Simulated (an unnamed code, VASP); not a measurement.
**One calculation of SiC, two programs**

Contents of INCAR:

```
  PREC = Accurate
  ENCUT = 520
  EDIFF = 1E-6
  ISMEAR = 0
  SIGMA = 0.05
  LREAL = F
  LASPH = T
  NELM = 60
  ALGO = Normal
  ISIF = 2
  LWAVE = F
  LCHARG = F
  GGA = PE
  NBANDS = 36
```

KPOINTS

```
Automatic mesh
0
Gamma
  12 12 2
```

Contents of POSCAR:

```
SiC
1.0
    3.1466230537      0.0000000000      0.0000000000
   -1.5733115268      2.7250555006      0.0000000000
    0.0000000000      0.0000000000     15.4399284710
Si C
6 6
Direct
    0.0000000000      0.0000000000      0.1250412046
    0.0000000000      0.0000000000      0.6250387132
    0.3333333333      0.6666666667      0.2918647478
    0.6666666667      0.3333333333      0.7917698400
    0.3333333333      0.6666666667      0.9583511446
    0.6666666667      0.3333333333      0.4582680052
    0.0000000000      0.0000000000      0.9977393199
    0.0000000000      0.0000000000      0.5016375659
    0.3333333333      0.6666666667      0.1686482863
    0.6666666667      0.3333333333      0.6650107867
    0.3333333333      0.6666666667      0.8351935973
    0.6666666667      0.3333333333      0.3314367883
```

Input for the unnamed code:

```yaml
crystal:
  lattice:
    - [3.1466230537, 0.0, 0.0]
    - [-1.5733115268, 2.7250555006, 0.0]
    - [0.0, 0.0, 15.439928471]
  atoms:
    - { symbol: Si, position: [0.0, 0.0, 0.1250412046] }
    - { symbol: Si, position: [0.0, 0.0, 0.6250387132] }
    - { symbol: Si, position: [0.3333333333, 0.6666666667, 0.2918647478] }
    - { symbol: Si, position: [0.6666666667, 0.3333333333, 0.79176984] }
    - { symbol: Si, position: [0.3333333333, 0.6666666667, 0.9583511446] }
    - { symbol: Si, position: [0.6666666667, 0.3333333333, 0.4582680052] }
    - { symbol: C, position: [0.0, 0.0, 0.9977393199] }
    - { symbol: C, position: [0.0, 0.0, 0.5016375659] }
    - { symbol: C, position: [0.3333333333, 0.6666666667, 0.1686482863] }
    - { symbol: C, position: [0.6666666667, 0.3333333333, 0.6650107867] }
    - { symbol: C, position: [0.3333333333, 0.6666666667, 0.8351935973] }
    - { symbol: C, position: [0.6666666667, 0.3333333333, 0.3314367883] }
basis:
  ecutwfc: 520.0
kpoints:
  mp_grid: { grid: [12, 12, 2] }
hamiltonian:
  xc: pbe
  pseudopotentials: { kind: paw, paw: { folder: soft_1 } }
scf:
  occupations: { method: gaussian, width: 0.05 }
output:
  forces: true
  stress: true
  eigenvalues: true
```

Change from the starting cell: mode 32 frozen in at -0.030 Å, equal normal strain along x, y and z +0.0167.

Alike in both runs: task single point; functional PBE; k mesh 12 × 12 × 2; occupations gaussian, width 0.05 eV; no spin polarisation.

```csv
,VASP,unnamed code
version,VASP 6.6.1,unnamed code
potentials or method,"VASP PAW PBE potentials, release 64 (Si, C)","scalar-relativistic, plane waves, PAW"
plane-wave cutoff (eV),520,520
valence electrons in the cell,48,48
```

```csv
,VASP,unnamed code,unnamed code less VASP
gap on the k mesh at the Fermi level (eV),2.03,2.03,+0.002
least direct gap on the mesh (eV),3.11,3.11,+0.004
pressure (GPa),-9.5,-9.5,0.00
"traceless stress, the component that is largest in VASP (GPa)",0.19,0.18,-0.002
rms of the force components (eV/Å),0.311,0.311,0.0000
```

Atom by atom the forces differ by 0.001 eV/Å (rms over components). With one functional, cell and mesh, what is left measures potentials, basis and numerics.

How long it took:

- unnamed code: 11 s of wall time on 4 threads of an Arm Neoverse N1, started by `dft run input.yaml --threads 4 --pin off --max-ram 8192MiB --backend cpu --events-out ev --progress --plain --runs-dir out`.

Each time is that of a single run on a shared host, so it is rough. A run may also have computed things that aren't shown. The unnamed code was a development build.
